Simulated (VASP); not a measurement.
# H22CO11 in VASP: notebook

Runs on H22CO11. Level: r2SCAN+D3(BJ). Tasks: single point.

Everything below comes from runs of VASP 6.6.1. Logs are shortened: lines on timing, memory, paths and dates and some standing lists are left out, and cuts for length are marked.

## (1) The cell of the first run

The cell holds a disordered packing, 34 atoms: a = 6.875 Å, b = 6.875 Å, c = 6.875 Å, α = 90.00°, β = 90.00°, γ = 90.00°.

## (2) Single point, r2SCAN+D3(BJ)

POSCAR reads:

```
H22CO11
1.0
    6.8746390000      0.0000000000      0.0000000000
    0.0000000000      6.8746390000      0.0000000000
    0.0000000000      0.0000000000      6.8746390000
O H C
11 22 1
Direct
    0.4681554915      0.1551499650      0.3042777955
    0.0889355790      0.4318335843      0.5740665073
    0.8297017487      0.7001240356      0.7458427999
    0.7514285477     -0.0075203949      0.1689252337
    0.4363720044      0.8026894212      0.0422713105
    0.6363825068      0.5239547851      0.3139946694
    0.2424854600      0.7734515223      0.4455361220
    0.0106332856      0.6690969519      0.1561536540
    0.9584648736      0.3210641315      0.9665816634
    0.1669760405     -0.0087277310      0.7437335982
    0.5368281884      0.3518875682      0.9142589160
    0.3413124675      0.2139894182      0.2799710647
    0.5464141463      0.2784146193      0.3324538205
    0.0498062516      0.2988229636      0.5504579950
   -0.0248013023      0.4882874577      0.6376916664
    0.7386133294      0.7198923463      0.8514774376
    0.9039601934      0.8114607909      0.7651019930
    0.6601801200      0.0433040920      0.2669521992
    0.7576397830      0.0960341336      0.0737202346
    0.4514564328      0.9322671343      0.1163406544
    0.3253843584      0.7571306653      0.1136205116
    0.7705131862      0.5743574317      0.3473055094
    0.5964676836      0.6310149522      0.2160258888
    0.2171459476      0.8949560842      0.5092194659
    0.2049998553      0.6601073889      0.5333370960
   -0.0318853106      0.7960854381      0.1866279815
    0.1102021503      0.6701733720      0.2518677708
    1.0715035364      0.4110761307      0.9761530751
    0.8426915217      0.3920933157      0.9386965628
    0.2833603335     -0.0527009491      0.8159555724
    0.1211845451      0.1285303854      0.7813064802
    0.5010008526      0.5168416843      0.6709006829
    0.4737266931      0.2133202922      0.6525288091
    0.4761850040      0.3650082572      0.7454355058
```

INCAR.step1 reads:

```
PREC = Accurate
ENCUT = 580
ISMEAR = -1
SIGMA = 0.02
LREAL = Auto
LASPH = True
NELM = 120
NBANDS = 69
GGA = PE
ALGO = Normal
EDIFF = 1E-5
LWAVE = True
LCHARG = False
GGA_COMPAT = False
```

INCAR.step2 reads:

```
PREC = Accurate
ENCUT = 580
EDIFF = 1E-6
ISMEAR = -1
SIGMA = 0.02
LREAL = Auto
LASPH = True
NELM = 120
ALGO = Normal
ISIF = 2
LWAVE = False
LCHARG = False
METAGGA = R2SCAN
LMIXTAU = True
IVDW = 12
VDW_S6 = 1.0
VDW_S8 = 0.78981345
VDW_A1 = 0.49484001
VDW_A2 = 5.73083694
NBANDS = 69
ISTART = 1
GGA_COMPAT = False
```

KPOINTS reads:

```
regular mesh
0
Gamma
  1 1 1
```

Potentials or basis: VASP PAW PBE potentials, release 64 (O, H, C).

On the command line:

```bash
$ cat potpaw_PBE.64/O/POTCAR potpaw_PBE.64/H/POTCAR potpaw_PBE.64/C/POTCAR > POTCAR
$ cp INCAR.step1 INCAR
$ mpirun -np 1 vasp_gam > vasp.out
$ cp INCAR.step2 INCAR
$ mpirun -np 1 vasp_gam > vasp.out
```

OUTCAR:

```text
PREC = Accurate
   ENCUT = 580
   EDIFF = 1E-6
   ISMEAR = -1
   LREAL = Auto
   LASPH = True
   NELM = 120
   ISIF = 2
   METAGGA = R2SCAN
   IVDW = 12
   ISTART = 1
 IVDW          = 12

 ion  position               nearest neighbor table
   1  0.468  0.155  0.304-  12 0.98  13 1.02
   2  0.089  0.432  0.574-  14 0.97  15 0.98
   3  0.830  0.700  0.746-  17 0.93  16 0.97
   4  0.751  0.992  0.169-  19 0.97  18 0.98
   5  0.436  0.803  0.042-  21 0.96  20 1.03
   6  0.636  0.524  0.314-  22 1.01  23 1.03
   7  0.242  0.773  0.446-  24 0.96  25 1.02
   8  0.011  0.669  0.156-  26 0.94  27 0.95
   9  0.958  0.321  0.967-  29 0.95  28 1.00
  10  0.167  0.991  0.744-  30 0.99  31 1.03
  11  0.537  0.352  0.914-  34 1.24
  12  0.341  0.214  0.280-   1 0.98
  13  0.546  0.278  0.332-   1 1.02
  14  0.050  0.299  0.550-   2 0.97
  15  0.975  0.488  0.638-   2 0.98
  16  0.739  0.720  0.851-   3 0.97
[... 15 lines left out ...]
  32  0.501  0.517  0.671-  34 1.18
  33  0.474  0.213  0.653-  34 1.22
  34  0.476  0.365  0.745-  32 1.18  33 1.22  11 1.24

  LATTYP: Found a simple cubic cell.
 ALAT       =     6.8746390000

  Lattice vectors:

 A1 = (   6.8746390000,   0.0000000000,   0.0000000000)
 A2 = (   0.0000000000,   6.8746390000,   0.0000000000)
 A3 = (   0.0000000000,   0.0000000000,   6.8746390000)

Analysis of symmetry for initial positions (statically):
=====================================================================
 Subroutine PRICEL returns:
 Original cell was already a primitive cell.

 Routine SETGRP: Setting up the symmetry group for a
 simple cubic supercell.

 Subroutine GETGRP returns: Found  1 space group operations
 (whereof  1 operations were pure point group operations)
 out of a pool of 48 trial point group operations.

The static configuration has the point symmetry C_1 .

Analysis of symmetry for dynamics (positions and initial velocities):
=====================================================================
 Subroutine PRICEL returns:
 Original cell was already a primitive cell.

 Routine SETGRP: Setting up the symmetry group for a
 simple cubic supercell.

 Subroutine GETGRP returns: Found  1 space group operations
 (whereof  1 operations were pure point group operations)
 out of a pool of 48 trial point group operations.

The dynamic configuration has the point symmetry C_1 .

 Subroutine INISYM returns: Found  1 space group operations
 (whereof  1 operations are pure point group operations),
 and found     1 'primitive' translations

----------------------------------------------------------------------------------------

                                     Primitive cell

  volume of cell :     324.9000

  direct lattice vectors                    reciprocal lattice vectors
     6.874639000  0.000000000  0.000000000     0.145462184  0.000000000  0.000000000
     0.000000000  6.874639000  0.000000000     0.000000000  0.145462184  0.000000000
     0.000000000  0.000000000  6.874639000     0.000000000  0.000000000  0.145462184

  length of vectors
     6.874639000  6.874639000  6.874639000     0.145462184  0.145462184  0.145462184

  position of ions in fractional coordinates (direct lattice)
     0.468155491  0.155149965  0.304277795
     0.088935579  0.431833584  0.574066507
     0.829701749  0.700124036  0.745842800
     0.751428548  0.992479605  0.168925234
     0.436372004  0.802689421  0.042271310
     0.636382507  0.523954785  0.313994669
[... 26 lines left out ...]
     0.473726693  0.213320292  0.652528809
     0.476185004  0.365008257  0.745435506

  ion indices of the primitive-cell ions
   primitive index   ion index
                 1           1
                 2           2
                 3           3
                 4           4
                 5           5
                 6           6
[... 26 lines left out ...]
                33          33
                34          34

----------------------------------------------------------------------------------------

 KPOINTS: regular mesh

Automatic generation of k-mesh.
 Grid dimensions read from file:
 generate k-points for:    1    1    1

 Generating k-lattice:

  Cartesian coordinates                     Fractional coordinates (reciprocal lattice)
     0.145462184  0.000000000  0.000000000     1.000000000  0.000000000  0.000000000
     0.000000000  0.145462184  0.000000000     0.000000000  1.000000000  0.000000000
     0.000000000  0.000000000  0.145462184     0.000000000  0.000000000  1.000000000

  Length of vectors
     0.145462184  0.145462184  0.145462184

  Shift w.r.t. Gamma in fractional coordinates (k-lattice)
     0.000000000  0.000000000  0.000000000

 Subroutine IBZKPT returns following result:
 ===========================================

 Found      1 irreducible k-points:

 Following reciprocal coordinates:
            Coordinates               Weight
  0.000000  0.000000  0.000000      1.000000
   k-points           NKPTS =      1   k-points in BZ     NKDIM =      1   number of bands    NBANDS=     69
   number of dos      NEDOS =    301   number of ions     NIONS =     34
   total plane-waves  NPLWV = 157464
   dimension x,y,z NGX =    54 NGY =   54 NGZ =   54
   dimension x,y,z NGXF=   108 NGYF=  108 NGZF=  108
   ions per type =              11  22   1
   NGX,Y,Z   is equivalent  to a cutoff of  13.06, 13.06, 13.06 a.u.
   NGXF,Y,Z  is equivalent  to a cutoff of  26.12, 26.12, 26.12 a.u.
 SYSTEM =  unknown system
   PREC   = accura    normal or accurate (medium, high low for compatibility)
   ISTART =      1    job   : 0-new  1-cont  2-samecut
   ICHARG =      0    charge: 1-file 2-atom 10-const
   ISPIN  =      1    spin polarized calculation?
   LNONCOLLINEAR =      F non collinear calculations
   LSORBIT =      F    spin-orbit coupling
   LASPH  =      T    aspherical Exc in radial PAW
   ENCUT  =  580.0 eV  42.63 Ry    6.53 a.u.  13.50 13.50 13.50*2*pi/ulx,y,z
   NELM   =    120;   NELMIN=  2; NELMDL=  0     # of ELM steps
   EDIFF  = 0.1E-05   stopping-criterion for ELM
   LREAL  =      T    real-space projection
   EDIFFG = 0.1E-04   stopping-criterion for IOM
   NSW    =      0    number of steps for IOM
   IBRION =     -1    ionic relax: 0-MD 1-quasi-New 2-CG
   NFREE  =      0    steps in history (QN), initial steepest desc. (CG)
   ISIF   =      2    stress and relaxation
   ISYM   =      2    0-nonsym 1-usesym 2-fastsym
   POTIM  = 0.5000    time-step for ionic-motion
   TEBEG  =    0.0;   TEEND  =   0.0 temperature during run
   PSTRESS=    0.0 pullay stress
   NELECT =      92.0000    total number of electrons
   NUPDOWN=      -1.0000    fix difference up-down
   EMIN   =  10.00;   EMAX   =-10.00  energy-range for DOS
   EFERMI =   0.00;   METHOD = LEGACY
   ISMEAR =    -1;   SIGMA  =   0.02  broadening in eV -4-tet -1-fermi 0-gaus
   EFERMI_NEDOS =   21; number of points for ismear=-14 and -15
   IALGO  =     38    algorithm
   IMIX   =      4    mixing-type and parameters
     AMIX     =   0.40;   BMIX     =  1.00
     AMIX_MAG =   1.60;   BMIX_MAG =  1.00
  volume/ion in A,a.u.               =       9.56        64.49
  Fermi-wavevector in a.u.,A,eV,Ry     =   1.075031  2.031513 15.724131  1.155691
  Thomas-Fermi vector in A             =   2.210876
   LORBIT       =      0    0 simple, 1 ext, 2 COOP (PROOUT), +10 PAW based schemes
   METAGGA = R2SCAN    functional components
   LHFCALC =     F    Hartree Fock is set to
   AEXX    =    0.0000 exact exchange contribution
   IVDW    =    12    specifies the selected vdW correction
   LEPSILON=     F    determine dielectric tensor
   LRPA    =     F    only Hartree local field effects (RPA)
 non-spin polarized calculation
  energy-cutoff  :      580.00
  volume of cell :      324.90
 maximum number of plane-waves:      5198
 NGX is ok and might be reduce to    54

 number of electron      92.0000001 magnetization

 Free energy of the ion-electron system (eV)
  ---------------------------------------------------
  ext. energy  EPLUGINS =         0.00000000
  ---------------------------------------------------
  free energy    TOTEN  =      -179.26670757 eV

  energy without entropy =     -179.26670757  energy(sigma->0) =     -179.26670757

 E-fermi :  -2.4241     XC(G=0):  -7.4858

 val. band max:       -2.9052665355   @ k =   0.0000   0.0000   0.0000
 cond. band min:       0.5646261009   @ k =   0.0000   0.0000   0.0000
 fundamental gap:      3.4698926365
 Fermi energy:        -2.4241257508

 k-point     1 :       0.0000    0.0000    0.0000
  band No.  band energies     occupation
      1     -24.5053      2.00000
      2     -23.9852      2.00000
      3     -23.8181      2.00000
      4     -23.6416      2.00000
      5     -23.3701      2.00000
      6     -23.1518      2.00000
[... 50 lines left out ...]
     57       6.5242      0.00000
     58       6.6978      0.00000
 [bands above 58 left out]

------------------------ aborting loop because EDIFF is reached ----------------------------------------

 Edisp (eV)   -0.63182

 E8    (eV) :    -0.0929

  FORCE on cell =-STRESS in cart. coord.  units (eV):
  Direction    XX          YY          ZZ          XY          YZ          ZX
  --------------------------------------------------------------------------------------
  -------------------------------------------------------------------------------------
  Total      -0.79418    -8.87126    -2.28410    -0.09775     0.74665    -0.64235
  in kB      -3.91633   -43.74681   -11.26357    -0.48203     3.68195    -3.16762
  external pressure =      -19.64 kB  Pullay stress =        0.00 kB

 VOLUME and BASIS-vectors are now :
 -----------------------------------------------------------------------------
  energy-cutoff  :      580.00
  volume of cell :      324.90
      direct lattice vectors                 reciprocal lattice vectors
     6.874639000  0.000000000  0.000000000     0.145462184  0.000000000  0.000000000
     0.000000000  6.874639000  0.000000000     0.000000000  0.145462184  0.000000000
     0.000000000  0.000000000  6.874639000     0.000000000  0.000000000  0.145462184

 POSITION                                       TOTAL-FORCE (eV/Angst)
 -----------------------------------------------------------------------------------
      3.21840      1.06660      2.09180        -0.802683      2.325289      1.024194
      0.61140      2.96870      3.94650        -0.351538     -0.377695      0.057206
      5.70390      4.81310      5.12740        -1.551337     -1.318908      0.043142
      5.16580      6.82294      1.16130         0.841152     -0.053362      0.274439
      2.99990      5.51820      0.29060         0.042635      2.318589      0.974442
      4.37490      3.60200      2.15860         1.177347      2.284967     -0.799950
[... 26 lines left out ...]
      3.25670      1.46650      4.48590        -0.807028      2.439257      1.019262
      3.27360      2.50930      5.12460         3.302955     -0.638526     -0.574941
 -----------------------------------------------------------------------------------
    total drift:                               -0.005158      0.007092      0.004908

  FREE ENERGIE OF THE ION-ELECTRON SYSTEM (eV)
  ---------------------------------------------------
  free  energy   TOTEN  =      -179.8985325639 eV

  energy  without entropy=     -179.8985325639  energy(sigma->0) =     -179.89853256
```

Run time: 2.5 min. Hardware: 1 thread of Intel Xeon 8481C, shared host; peak memory 0.45 GiB.

What came out:

```yaml
Free_energy: -179.8985 eV
Pressure: -2.0 GPa
Largest_force: 3.413 eV/Å
Band_gap_on_the_k_mesh: 3.47 eV
Dispersion_energy_per_atom: -0.019 eV
```

Forces in eV/Å, atoms in the order of the input:
```
O   -0.803  2.325  1.024
O   -0.352 -0.378  0.057
O   -1.551 -1.319  0.043
O    0.841 -0.053  0.274
O    0.043  2.319  0.974
O    1.177  2.285 -0.800
O    0.118 -2.191  0.152
O    0.003 -0.819 -0.751
O    1.948 -0.754 -0.158
O   -0.646  1.883  0.426
O   -1.219 -0.012 -0.978
H    0.245 -0.420  0.032
H   -0.601 -0.718 -0.693
H    0.209  0.069 -0.206
H    0.058  0.340  0.196
H   -0.434 -0.544  0.081
H    2.024  1.790 -0.117
H    0.593 -0.639 -0.787
H    0.254  0.022  0.185
H    0.477 -1.840 -1.266
H   -0.681 -0.639 -0.091
H   -1.439 -0.891 -0.445
H    0.172 -1.747  1.290
H   -0.189  0.139  0.745
H    0.518  1.756 -1.172
H   -1.371  1.660 -0.420
H    1.099 -0.567  1.228
H   -1.814 -0.377  0.002
H   -0.180  0.838  0.143
H   -0.735  0.541  0.098
H    0.975 -2.193  0.212
H   -1.234 -1.667  0.278
H   -0.807  2.439  1.019
C    3.303 -0.639 -0.575
```

Stress tensor (GPa, compression positive):
```
-0.39 -0.05 -0.32
-0.05 -4.37  0.37
-0.32  0.37 -1.13
```

Caveat: the k points lie up to 0.91 Å⁻¹ apart; the atoms stand as in a frame of molecular dynamics; the PAW data sets were made with another functional, which shifts forces and pressure a little.

## (3) Single point, r2SCAN+D3(BJ)

POSCAR reads:

```
H22CO11
1.0
    6.8746390000      0.0000000000      0.0000000000
    0.0000000000      6.8746390000      0.0000000000
    0.0000000000      0.0000000000      6.8746390000
O H C
11 22 1
Direct
    0.4506563908      0.1482259650      0.3396251061
    0.0993506714      0.4421613993      0.5690335158
    0.8568449922      0.7191359430      0.7252744471
    0.7612472451      0.0039711176      0.1710635278
    0.4265242146      0.8177738497      0.0445987055
    0.6397281370      0.5158816339      0.3123654929
    0.2564934682      0.7326930185      0.4282261221
   -0.0324526131      0.6723698510      0.1490841919
    0.9451550838      0.2932954007      0.9544210249
    0.1672815111     -0.0036947395      0.7745715811
    0.5443340370      0.3446580977      0.8790570676
    0.3761797529      0.2248263509      0.2479111994
    0.5636805074      0.2375251995      0.3605716606
    0.0563375037      0.3091216862      0.5990569105
   -0.0085240840      0.5168707768      0.6269274648
    0.7487665898      0.8022093960      0.6761518678
    0.9706109659      0.8047113456      0.7283727916
    0.6399899689      0.0405548568      0.2512713758
    0.8314327487      0.1169661418      0.1135623267
    0.5145579281      0.8997272439      0.1070165284
    0.3494147111      0.7822810769      0.1592665448
    0.7780190349      0.5567565075      0.2965246611
    0.5912892299      0.5904164568      0.1945702167
    0.2220916618      0.8396659083      0.4956042055
    0.2767854428      0.6159014313      0.5046810458
   -0.1047182259      0.7883613961      0.1611139145
    0.0411803442      0.6869888004      0.2695268799
    1.0377854023      0.3856493410      0.9916738901
    0.8156501018      0.3385923246      0.9724146970
    0.2721742916     -0.0763821926      0.8535139081
    0.0612104868      0.0435950164      0.8559722191
    0.4806652393      0.5719863981      0.7208669430
    0.4755449704      0.3141983164      0.5999151374
    0.4965788022      0.4121670971      0.7199214388
```

INCAR.step1 reads:

```
SYSTEM = H22CO11
  PREC = Accurate
  ENCUT = 580
  ISMEAR = -1
  SIGMA = 0.02
  LREAL = Auto
  LASPH = .TRUE.
  NELM = 120
  NBANDS = 69
  GGA = PE
  ALGO = Normal
  EDIFF = 1E-5
  LWAVE = .TRUE.
  LCHARG = .FALSE.
  GGA_COMPAT = .FALSE.
```

INCAR.step2 reads:

```
SYSTEM = H22CO11
  PREC = Accurate
  ENCUT = 580
  EDIFF = 1E-6
  ISMEAR = -1
  SIGMA = 0.02
  LREAL = Auto
  LASPH = .TRUE.
  NELM = 120
  ALGO = Normal
  ISIF = 2
  LWAVE = .FALSE.
  LCHARG = .TRUE.
  METAGGA = R2SCAN
  LMIXTAU = .TRUE.
  IVDW = 12
  VDW_S6 = 1.0
  VDW_S8 = 0.78981345
  VDW_A1 = 0.49484001
  VDW_A2 = 5.73083694
  LELF = .TRUE.
  LVHAR = .TRUE.
  NBANDS = 69
  ISTART = 1
  GGA_COMPAT = .FALSE.
```

KPOINTS reads:

```
regular mesh
0
G
  1 1 1
  0 0 0
```

Potentials or basis: VASP PAW PBE potentials, release 64 (O, H, C).

On the command line:

```bash
$ cat potpaw_PBE.64/O/POTCAR potpaw_PBE.64/H/POTCAR potpaw_PBE.64/C/POTCAR > POTCAR
$ cp INCAR.step1 INCAR
$ mpirun -np 1 vasp_gam > vasp.out
$ cp INCAR.step2 INCAR
$ mpirun -np 1 vasp_gam > vasp.out
```

Wall time 3.6 min (1 thread of Intel Xeon (Emerald Rapids), shared host); peak memory 0.45 GiB.

Results (log left out):

* Free energy: -180.8207 eV
* Pressure: 0.1 GPa
* Largest force: 4.464 eV/Å
* Band gap on the k mesh: 4.06 eV
* Dispersion energy per atom: -0.019 eV

Forces on the atoms (eV/Å):
```
O    0.965  0.680  0.292
O   -1.100 -1.454  0.538
O   -1.027  0.825 -0.652
O   -0.471  0.385  0.710
O   -1.780 -1.551 -0.182
O    0.364  1.102 -1.531
O    1.448 -2.674 -3.268
O    1.073 -1.328  0.790
O   -0.284 -2.435 -0.594
O    0.976 -1.209  0.150
O   -0.129 -0.152 -0.613
H   -0.079 -0.144 -0.123
H   -1.064  0.043 -0.168
H    0.731  0.459 -0.085
H    0.271  0.364 -0.199
H    1.080 -0.917  0.412
H   -0.027  0.084  0.172
H    1.756  0.126 -1.204
H   -0.722 -0.632  0.602
H    1.844  1.417 -0.006
H   -0.437 -0.264 -0.320
H   -0.451 -0.506  0.180
H   -0.021 -1.105  1.281
H   -0.834  3.172  2.722
H   -0.526  0.413  0.111
H   -1.397  1.763 -0.693
H    0.816 -0.524 -0.025
H    0.589  1.537  0.580
H   -0.691  1.028 -0.047
H   -1.656  1.157 -0.309
H    0.729  0.084  0.287
H   -0.221 -0.108 -0.811
H   -0.327  0.096 -0.628
C    0.600  0.269  2.631
```

Stress tensor (GPa, compression positive):
```
-1.08  0.38  0.35
 0.38  1.91  2.33
 0.35  2.33 -0.54
```

Levels at points of the mesh, in eV from the valence-band top:
| k point | band 44 | band 45 | band 46 | band 47 | band 48 | band 49 |
| --- | --- | --- | --- | --- | --- | --- |
| (0.00, 0.00, 0.00) | -0.98 | -0.76 | 0.00 | 4.06 | 4.60 | 6.98 |

Caveat: the k points lie up to 0.91 Å⁻¹ apart; the PAW data sets were made with another functional, which shifts forces and pressure a little.
